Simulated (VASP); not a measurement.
A run of VASP 6.6.1 is set up as follows.

File INCAR:

```
PREC = Accurate
ENCUT = 520
EDIFF = 1E-7
ISMEAR = 0
SIGMA = 0.05
LREAL = F
LASPH = T
NELM = 60
ALGO = Normal
ISIF = 2
LWAVE = F
LCHARG = F
GGA = PE
NBANDS = 14
```

KPOINTS

```
Automatic mesh
0
Gamma
  14 14 14
```

Contents of POSCAR:

```
CoO
1.0
    0.0000000000      2.1315000000      2.1315000000
    2.1315000000      0.0000000000      2.1315000000
    2.1315000000      2.1315000000      0.0000000000
Co O
1 1
Direct
    0.0000000000      0.0000000000      0.0000000000
    0.5000000000      0.5000000000      0.5000000000
```

Potentials or basis: VASP PAW PBE potentials, release 64 (Co, O).

Run with:

```sh
$ cat potpaw_PBE.64/Co/POTCAR potpaw_PBE.64/O/POTCAR > POTCAR
$ mpirun -np 1 vasp_std > vasp.out
```

(1) Estimate the pressure.

Answers

(1) -20.0 GPa.

Caveat: an odd number of electrons without spin polarisation forces a metal; a magnetic or distorted state may lie lower; the run has no spin polarisation.

Cost: the PBE single point behind this (2 atoms in its input) took 15 s of wall time on one MPI rank of Intel Xeon Platinum 8488C (Sapphire Rapids). The host was shared with other jobs, which can slow a run.
